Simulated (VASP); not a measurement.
# Ir: relaxation of shape and atoms at fixed volume with PBE

Ir:

```
Ir
1.0
    -2.35981    2.35981    1.33959
     2.35981   -2.35981    1.33959
     2.35981    2.35981   -1.33959
Ir
2
Direct
  0.62500 0.87500 0.75000
  0.37500 0.12500 0.25000
```

| Quantity | Value |
| --- | --- |
| Program | VASP 6.6.1 |
| Task | relaxation of shape and atoms at fixed volume |
| Functional | PBE |
| Potentials or basis | VASP PAW PBE potentials, release 64 (Ir) |
| Cutoff | 600 eV |
| k mesh | 18 × 18 × 18 |
| Occupations | fermi-dirac, width 0.05 eV |
| Spin | no spin polarisation |
| Dipole correction | no |
| Further INCAR settings | ALGO = Normal; EDIFF = 1e-06; IBRION = 2; EDIFFG = -0.005; NSW = 50; ISIF = 4 |

- Energy gained by relaxing: 1.5 meV/atom
- Ionic steps: 3
- Pressure after relaxing: 28.3 GPa
- Band gap on the k mesh: zero (bands 9 and 10 overlap by 3.12 eV)

The path:
```tsv
step	energy change (eV)	largest force (eV/Å)	pressure (GPa)	volume (Å³)
1	0.0000	0.0000	28.65	29.84
2	0.0013	0.0000	27.98	29.84
3	-0.0031	0.0000	28.28	29.84
```

Final structure:
```
Ir
1.0
    -2.36778    2.36778    1.33059
     2.36778   -2.36778    1.33059
     2.36778    2.36778   -1.33059
Ir
2
Direct
  0.62500 0.87500 0.75000
  0.37500 0.12500 0.25000
```

Levels at points of the mesh, in eV from the Fermi level:
```
           k point  band 6  band 7  band 8  band 9  band 10  band 11  band 12  band 13
(0.00, 0.00, 0.00)   -1.21   -1.21   -1.13   -1.13     1.70     3.12     5.67     5.67
(0.50, 0.00, 0.00)   -2.46   -1.83   -0.68    0.57     0.84     3.07     5.71     7.27
(0.50, 0.50, 0.00)   -3.98   -2.16   -2.16    0.13     0.13     0.66     0.66    13.05
(0.50, 0.50, 0.50)   -1.64   -1.05   -1.05   -0.74    -0.74    -0.65    -0.65     6.88
```

It took 3.1 min on 1 thread of Intel(R) Xeon(R) 6975P-C (Granite Rapids) (shared host), peak memory 0.35 GiB.

Caveat: spin-orbit coupling is left out, which moves the levels of the heavy elements.
